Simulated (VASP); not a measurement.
# BAs in VASP: notebook

BAs is run at these levels: PBE; tasks: single point.

Program: VASP 6.6.1. These are calculated values, not measurements. Logs are shortened: lines on timing, memory, paths and dates and some standing lists are left out, and cuts for length are marked.

## (1) The cell of the first run

The cell holds a slab with vacuum, 2 atoms: a = 3.051 Å, b = 3.051 Å, c = 23.800 Å, α = 90.00°, β = 90.00°, γ = 90.00°.

## (2) Single point, PBE

Contents of INCAR:

```
SYSTEM = BAs
ALGO = Normal ; DIPOL = 0.5 0.5 0.462
EDIFF = 1E-6 ; ENCUT = 420
GGA = PE ; GGA_COMPAT = .False.
IDIPOL = 3 ; ISIF = 2
ISMEAR = -1 ; LASPH = .True.
LCHARG = .False. ; LDIPOL = .True.
LREAL = .False. ; LWAVE = .False.
NBANDS = 11 ; NELM = 120
NELMDL = -8 ; PREC = Accurate
SIGMA = 0.03
```

Contents of KPOINTS:

```
k-points
0
Gamma
  10 10 1
  0 0 0
```

Contents of POSCAR:

```
BAs
1.0
    3.0511732233      0.0000000000      0.0000000000
    0.0000000000      3.0511732233      0.0000000000
    0.0000000000      0.0000000000     23.8000000000
B As
1 1
Direct
    0.0000000000      0.0000000000      0.4621848739
    0.5000000000      0.5000000000      0.4621848739
```

Potentials or basis: VASP PAW PBE potentials, release 64 (B, As).

Started as:

```
> cat potpaw_PBE.64/B/POTCAR potpaw_PBE.64/As/POTCAR > POTCAR
> mpirun -np 1 vasp_std > vasp.out
```

OUTCAR:

```text
SYSTEM = BAs
   EDIFF = 1E-6
   ENCUT = 420
   GGA = PE
   ISIF = 2
   ISMEAR = -1
   LASPH = .True.
   LREAL = .False.
   NELM = 120
   NELMDL = -8
   PREC = Accurate

 ion  position               nearest neighbor table
   1  0.000  0.000  0.462-   2 2.16   2 2.16   2 2.16   2 2.16
   2  0.500  0.500  0.462-   1 2.16   1 2.16   1 2.16   1 2.16

  LATTYP: Found a simple tetragonal cell.
 ALAT       =     3.0511732233
 C/A-ratio  =     7.8002782072

  Lattice vectors:

 A1 = (   3.0511732233,   0.0000000000,   0.0000000000)
 A2 = (   0.0000000000,   3.0511732233,   0.0000000000)
 A3 = (   0.0000000000,   0.0000000000,  23.8000000000)

Analysis of symmetry for initial positions (statically):
=====================================================================
 Subroutine PRICEL returns:
 Original cell was already a primitive cell.

 Routine SETGRP: Setting up the symmetry group for a
 simple tetragonal supercell.

 Subroutine GETGRP returns: Found 16 space group operations
 (whereof  8 operations were pure point group operations)
 out of a pool of 16 trial point group operations.

The static configuration has the point symmetry C_4v.
 The point group associated with its full space group is D_4h.

Analysis of symmetry for dynamics (positions and initial velocities):
=====================================================================
 Subroutine PRICEL returns:
 Original cell was already a primitive cell.

 Routine SETGRP: Setting up the symmetry group for a
 simple tetragonal supercell.

 Subroutine GETGRP returns: Found 16 space group operations
 (whereof  8 operations were pure point group operations)
 out of a pool of 16 trial point group operations.

The dynamic configuration has the point symmetry C_4v.
 The point group associated with its full space group is D_4h.

 Subroutine INISYM returns: Found 16 space group operations
 (whereof  8 operations are pure point group operations),
 and found     1 'primitive' translations

----------------------------------------------------------------------------------------

                                     Primitive cell

  volume of cell :     221.5699

  direct lattice vectors                    reciprocal lattice vectors
     3.051173223  0.000000000  0.000000000     0.327742782  0.000000000  0.000000000
     0.000000000  3.051173223  0.000000000     0.000000000  0.327742782  0.000000000
     0.000000000  0.000000000 23.800000000     0.000000000  0.000000000  0.042016807

  length of vectors
     3.051173223  3.051173223 23.800000000     0.327742782  0.327742782  0.042016807

  position of ions in fractional coordinates (direct lattice)
     0.000000000  0.000000000  0.462184874
     0.500000000  0.500000000  0.462184874

  ion indices of the primitive-cell ions
   primitive index   ion index
                 1           1
                 2           2

----------------------------------------------------------------------------------------

 KPOINTS: k-points

Automatic generation of k-mesh.
 Grid dimensions read from file:
 generate k-points for:   10   10    1

 Generating k-lattice:

  Cartesian coordinates                     Fractional coordinates (reciprocal lattice)
     0.032774278  0.000000000  0.000000000     0.100000000  0.000000000  0.000000000
     0.000000000  0.032774278  0.000000000     0.000000000  0.100000000  0.000000000
     0.000000000  0.000000000  0.042016807     0.000000000  0.000000000  1.000000000

  Length of vectors
     0.032774278  0.032774278  0.042016807

  Shift w.r.t. Gamma in fractional coordinates (k-lattice)
     0.000000000  0.000000000  0.000000000

 Subroutine IBZKPT returns following result:
 ===========================================

 Found     21 irreducible k-points:

 Following reciprocal coordinates:
            Coordinates               Weight
  0.000000  0.000000  0.000000      1.000000
  0.100000  0.000000  0.000000      4.000000
  0.200000  0.000000  0.000000      4.000000
  0.300000  0.000000  0.000000      4.000000
  0.400000  0.000000  0.000000      4.000000
  0.500000  0.000000  0.000000      2.000000
[... 13 lines left out ...]
  0.500000  0.400000  0.000000      4.000000
  0.500000  0.500000  0.000000      1.000000
   k-points           NKPTS =     21   k-points in BZ     NKDIM =     21   number of bands    NBANDS=     11
   number of dos      NEDOS =    301   number of ions     NIONS =      2
   total plane-waves  NPLWV =  64000
   dimension x,y,z NGX =    20 NGY =   20 NGZ =  160
   dimension x,y,z NGXF=    40 NGYF=   40 NGZF=  320
   ions per type =               1   1
   NGX,Y,Z   is equivalent  to a cutoff of  10.90, 10.90, 11.18 a.u.
   NGXF,Y,Z  is equivalent  to a cutoff of  21.79, 21.79, 22.35 a.u.
 SYSTEM =  BAs
   PREC   = accura    normal or accurate (medium, high low for compatibility)
   ISTART =      0    job   : 0-new  1-cont  2-samecut
   ICHARG =      2    charge: 1-file 2-atom 10-const
   ISPIN  =      1    spin polarized calculation?
   LNONCOLLINEAR =      F non collinear calculations
   LSORBIT =      F    spin-orbit coupling
   LASPH  =      T    aspherical Exc in radial PAW
   ENCUT  =  420.0 eV  30.87 Ry    5.56 a.u.   5.10  5.10 39.77*2*pi/ulx,y,z
   NELM   =    120;   NELMIN=  2; NELMDL= -8     # of ELM steps
   EDIFF  = 0.1E-05   stopping-criterion for ELM
   LREAL  =      F    real-space projection
   EDIFFG = 0.1E-04   stopping-criterion for IOM
   NSW    =      0    number of steps for IOM
   IBRION =     -1    ionic relax: 0-MD 1-quasi-New 2-CG
   NFREE  =      0    steps in history (QN), initial steepest desc. (CG)
   ISIF   =      2    stress and relaxation
   ISYM   =      2    0-nonsym 1-usesym 2-fastsym
   POTIM  = 0.5000    time-step for ionic-motion
   TEBEG  =    0.0;   TEEND  =   0.0 temperature during run
   PSTRESS=    0.0 pullay stress
   NELECT =       8.0000    total number of electrons
   NUPDOWN=      -1.0000    fix difference up-down
   EMIN   =  10.00;   EMAX   =-10.00  energy-range for DOS
   EFERMI =   0.00;   METHOD = LEGACY
   ISMEAR =    -1;   SIGMA  =   0.03  broadening in eV -4-tet -1-fermi 0-gaus
   EFERMI_NEDOS =   21; number of points for ismear=-14 and -15
   IALGO  =     38    algorithm
   IMIX   =      4    mixing-type and parameters
     AMIX     =   0.40;   BMIX     =  1.00
     AMIX_MAG =   1.60;   BMIX_MAG =  1.00
  volume/ion in A,a.u.               =     110.78       747.61
  Fermi-wavevector in a.u.,A,eV,Ry     =   0.541088  1.022508  3.983463  0.292776
  Thomas-Fermi vector in A             =   1.568512
   LORBIT       =      0    0 simple, 1 ext, 2 COOP (PROOUT), +10 PAW based schemes
   GGA     = PE    functional components
   LHFCALC =     F    Hartree Fock is set to
   AEXX    =    0.0000 exact exchange contribution
   IVDW    =     0    specifies the selected vdW correction
   LEPSILON=     F    determine dielectric tensor
   LRPA    =     F    only Hartree local field effects (RPA)
 non-spin polarized calculation
  energy-cutoff  :      420.00
  volume of cell :      221.57
 maximum number of plane-waves:      4367
   NGX = 11   NGY = 11   NGZ = 79

 dipolmoment           0.000000      0.000000     -0.000001 electrons x Angstroem

 number of electron       8.0000000 magnetization

 dipolmoment           0.000000      0.000000      0.000002 electrons x Angstroem

 Free energy of the ion-electron system (eV)
  ---------------------------------------------------
  ext. energy  EPLUGINS =         0.00000000
  ---------------------------------------------------
  free energy    TOTEN  =        -9.04819298 eV

  energy without entropy =       -9.04565447  energy(sigma->0) =       -9.04692373

 E-fermi :  -3.4947     XC(G=0):  -1.8970

 val. band max:       -3.5047751024   @ k =   0.3000   0.0000   0.0000
 cond. band min:      -3.3429153425   @ k =   0.5000   0.0000   0.0000
 fundamental gap:      0.1618597599
 Fermi energy:        -3.4947145633

 k-point     1 :       0.0000    0.0000    0.0000
  band No.  band energies     occupation
      1     -17.5408      2.00000
      2      -7.5916      2.00000
      3      -4.9796      2.00000
      4      -4.9796      2.00000
      5      -1.3165      0.00000
      6      -0.0163      0.00000
      7       1.0483      0.00000
      8       1.3820      0.00000
      9       2.0052      0.00000
     10       2.2527      0.00000
     11       2.9460      0.00000

 k-point     2 :       0.1000    0.0000    0.0000
  band No.  band energies     occupation
      1     -17.4021      2.00000
      2      -7.4375      2.00000
      3      -6.0664      2.00000
      4      -4.8136      2.00000
      5      -0.6763      0.00000
      6       0.1487      0.00000
      7       1.2052      0.00000
      8       1.5435      0.00000
      9       2.1445      0.00000
     10       2.4131      0.00000
     11       2.5149      0.00000

 k-point     3 :       0.2000    0.0000    0.0000
  band No.  band energies     occupation
      1     -16.9910      2.00000
      2      -8.0171      2.00000
      3      -6.9778      2.00000
      4      -4.3186      2.00000
      5       0.1170      0.00000
      6       0.6541      0.00000
      7       1.1558      0.00000
      8       1.7181      0.00000
      9       2.0277      0.00000
     10       2.6675      0.00000
     11       2.8922      0.00000
[... 225 lines left out ...]
 k-point    20 :       0.5000    0.4000    0.0000
  band No.  band energies     occupation
      1     -12.7040      2.00000
      2     -10.3938      2.00000
      3      -8.8506      2.00000
      4      -7.1691      2.00000
      5      -2.6184      0.00000
      6      -1.7966      0.00000
      7       3.9822      0.00000
      8       4.0431      0.00000
      9       6.2213      0.00000
     10       6.6526      0.00000
     11       7.7638      0.00000

 k-point    21 :       0.5000    0.5000    0.0000
  band No.  band energies     occupation
      1     -12.0291      2.00000
      2      -9.8368      2.00000
      3      -9.8368      2.00000
      4      -7.9598      2.00000
      5      -2.3438      0.00000
      6      -1.5295      0.00000
      7       3.4903      0.00000
      8       3.4903      0.00000
      9       7.5107      0.00000
     10       7.8079      0.00000
     11       7.8079      0.00000

------------------------ aborting loop because EDIFF is reached ----------------------------------------

 vacuum level on the upper side and lower side of the slab       (xc-potential included)        -0.010        -0.010

  FORCE on cell =-STRESS in cart. coord.  units (eV):
  Direction    XX          YY          ZZ          XY          YZ          ZX
  --------------------------------------------------------------------------------------
  -------------------------------------------------------------------------------------
  Total        0.1177861      0.1177861     -0.0056228      0.0000000      0.0000000      0.0000000
  in kB        0.8517144      0.8517144     -0.0406584      0.0000000      0.0000000      0.0000000
  external PRESSURE =       0.5542568 kB  Pullay stress =       0.0000000 kB

 VOLUME and BASIS-vectors are now :
 -----------------------------------------------------------------------------
  energy-cutoff  :      420.00
  volume of cell :      221.57
      direct lattice vectors                 reciprocal lattice vectors
     3.051173223  0.000000000  0.000000000     0.327742782  0.000000000  0.000000000
     0.000000000  3.051173223  0.000000000     0.000000000  0.327742782  0.000000000
     0.000000000  0.000000000 23.800000000     0.000000000  0.000000000  0.042016807

 POSITION                                       TOTAL-FORCE (eV/Angst)
 -----------------------------------------------------------------------------------
      0.00000      0.00000     11.00000         0.000000     -0.000000     -0.000000
      1.52559      1.52559     11.00000         0.000000      0.000000      0.000000
 -----------------------------------------------------------------------------------
    total drift:                                0.000000      0.000000      0.000014

  FREE ENERGIE OF THE ION-ELECTRON SYSTEM (eV)
  ---------------------------------------------------
  free  energy   TOTEN  =        -9.0481929824 eV

  energy  without entropy=       -9.0456544720  energy(sigma->0) =       -9.04692373

 vacuum level on the upper side and lower side of the slab         1.295         1.296
```

It took 64 s on 1 thread of Intel Xeon (Emerald Rapids), shared host; peak memory 0.25 GiB.

What came out:

* Free energy: -9.0482 eV
* Band gap on the k mesh: zero (bands 4 and 5 overlap by 1.59 eV)

## (3) Single point, PBE, non-collinear spin, zero start, spin-orbit coupling

This run uses another cell than the first one.

Contents of INCAR:

```
PREC = Accurate ; ENCUT = 420
EDIFF = 1E-6 ; ISMEAR = -1
SIGMA = 0.03 ; LREAL = False
LASPH = True ; NELM = 200
ALGO = Normal ; ISIF = 2
LWAVE = False ; LCHARG = True
MAGMOM = 0 0 0 0 0 0 ; LORBIT = 11
LSORBIT = True ; GGA_COMPAT = False
LORBMOM = True ; LDIPOL = True
IDIPOL = 3 ; DIPOL = 0.5 0.5 0.500
GGA = PE ; LVHAR = True
LVACPOTAV = True ; NBANDS = 20
NELMDL = -8
```

Contents of KPOINTS:

```
Automatic mesh
0
Gamma
  10 10 1
```

Contents of POSCAR:

```
BAs
1.0
    3.0511732233      0.0000000000      0.0000000000
    0.0000000000      3.0511732233      0.0000000000
    0.0000000000      0.0000000000     16.0000000000
B As
1 1
Direct
    0.0000000000      0.0000000000      0.5000000000
    0.5000000000      0.5000000000      0.5000000000
```

Potentials or basis: VASP PAW PBE potentials, release 64 (B, As).

Started as:

```
> cat potpaw_PBE.64/B/POTCAR potpaw_PBE.64/As/POTCAR > POTCAR
> mpirun -np 1 vasp_ncl > vasp.out
```

Run time: 1.9 min. Hardware: 1 thread of Intel Xeon (Emerald Rapids), shared host; peak memory 0.42 GiB.

It converged, with:

```yaml
Free_energy: -9.0596 eV
Net_moment: 0.00 μB per cell
Valence_electrons_inside_the_program's_atomic_spheres: B 1.67; As 2.79
```

Moments on the atoms (μB; x, y, z):
```
B   0.00 0.00 0.00
As  0.00 0.00 0.00
```

The gap in the log of VASP goes by the Fermi energy; the results here count the filled bands.